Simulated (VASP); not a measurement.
A run of VASP 6.6.1:

The input INCAR:

```
SYSTEM = PbS
  ALGO = Normal
  EDIFF = 1E-6
  ENCUT = 500
  GGA = PE
  GGA_COMPAT = .False.
  ISIF = 2
  ISMEAR = 0
  LASPH = .True.
  LCHARG = .False.
  LREAL = .False.
  LWAVE = .False.
  NBANDS = 17
  NELM = 120
  PREC = Accurate
  SIGMA = 0.01
```

The input KPOINTS:

```
k-points
0
Gamma
  6 6 6
  0 0 0
```

POSCAR

```
PbS
1.0
    0.0000000000      3.0614847524      3.0614847524
    3.0614847524      0.0000000000      3.0614847524
    3.0614847524      3.0614847524      0.0000000000
Pb S
1 1
Direct
    0.0000000000      0.0000000000      0.0000000000
    0.5000000000      0.5000000000      0.5000000000
```

Potentials or basis: VASP PAW PBE potentials, release 64 (Pb_d, S).

Command:

```sh
$ cat potpaw_PBE.64/Pb_d/POTCAR potpaw_PBE.64/S/POTCAR > POTCAR
$ mpirun -np 1 vasp_std > vasp.out
```

Hardware: 1 thread of Intel Xeon 8481C, on a shared host.

Q: Estimate the wall time of this run.

A: Run time: 6.9 s on 1 thread of Intel Xeon 8481C (shared host), peak memory 0.17 GiB. Counts: scf iterations 13, k points 16.
